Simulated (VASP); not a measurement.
AlNi, 8 atoms in the cell. The cell holds a slab with vacuum, 8 atoms: a = 2.862 Å, b = 4.048 Å, c = 23.072 Å, α = 90.00°, β = 90.00°, γ = 90.00°. 

```yaml
Program: VASP 6.6.1
Task: relaxation of the atoms
Functional: PBEsol
Potentials_or_basis: VASP PAW PBE potentials, release 64 (Al, Ni)
Cutoff: 520 eV
k_mesh: 10 × 7 × 1
Occupations: gaussian, width 0.1 eV
Spin: no spin polarisation
Dipole_correction: yes
Atoms_held_fixed_from_0: "[0, 1, 4, 5]"
Further_INCAR_settings: ALGO = Fast; EDIFF = 1e-06; IBRION = 2; EDIFFG = -0.03; NSW = 90
```

Potentials or basis: VASP PAW PBE potentials, release 64 (Al, Ni).

The run is started by

```bash
$ cat potpaw_PBE.64/Al/POTCAR potpaw_PBE.64/Ni/POTCAR > POTCAR
$ mpirun -np 4 vasp_std > vasp.out
```

Hardware: 4 MPI ranks on Oxide Virtual Turin-like Processor, on a shared host.

Problem. How long does it take, and how much memory?

Solution. Wall time 14 min on 4 MPI ranks on Oxide Virtual Turin-like Processor (shared host), peak memory 0.46 GiB a rank. Counts: scf iterations 110, k points 24, ion steps 9.
